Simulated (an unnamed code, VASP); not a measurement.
**One calculation of Cu3O2, two programs**

```
CELL_PARAMETERS angstrom
-1.89635 1.89635 3.87555
1.89635 -1.89635 3.87555
1.89635 1.89635 -3.87555
ATOMIC_POSITIONS crystal
Cu 0.25000 0.75000 0.50000
Cu 0.75000 0.25000 0.50000
Cu 0.00000 0.00000 0.00000
O 0.00000 0.50000 0.50000
O 0.50000 0.00000 0.50000
```

Alike in both runs: task single point; functional LDA; k mesh 14 × 14 × 14; occupations gaussian, width 0.15 eV; no spin polarisation.

```csv
,VASP,unnamed code
version,VASP 6.6.1,unnamed code
potentials or method,"VASP PAW LDA potentials, release 64 (Cu, O)","scalar-relativistic, plane waves, PAW"
plane-wave cutoff (eV),520,520
valence electrons in the cell,45,69
```

```csv
,VASP,unnamed code,unnamed code less VASP
gap on the k mesh at the Fermi level (eV),none,none,-
pressure (GPa),-7.5,-8.5,-0.94
"traceless stress, the component that is largest in VASP (GPa)",-19.99,-20.15,-0.157
```

The unnamed code warns that its potentials were made for another functional, while VASP's fit it. LDA's correlation is that of Perdew and Zunger in VASP and of Perdew and Wang (1992) in the unnamed code. A gap of «none» marks a metal or a gap that the smearing closes. VASP's potentials hold 45 valence electrons a cell and the unnamed code's 69, so a difference there can come from the potentials and not from the codes.

Time and hardware:

|  | VASP | unnamed code |
| --- | --- | --- |
| wall time | not given | 25 s |
| run on | 1 core | 4 threads |
| processor | AMD EPYC 9R45 (Zen 5) | Arm Neoverse N1 |
| launch command | `mpirun -np 1 vasp_std > vasp.out` | `dft run input.yaml --threads 4 --pin off --max-ram 8192MiB --backend cpu --events-out ev --progress --plain --runs-dir out` |

Each run was timed once on a shared host, so it is rough. A run may also have computed things that aren't shown. The unnamed code was a development build. These times show the scale of the cost.
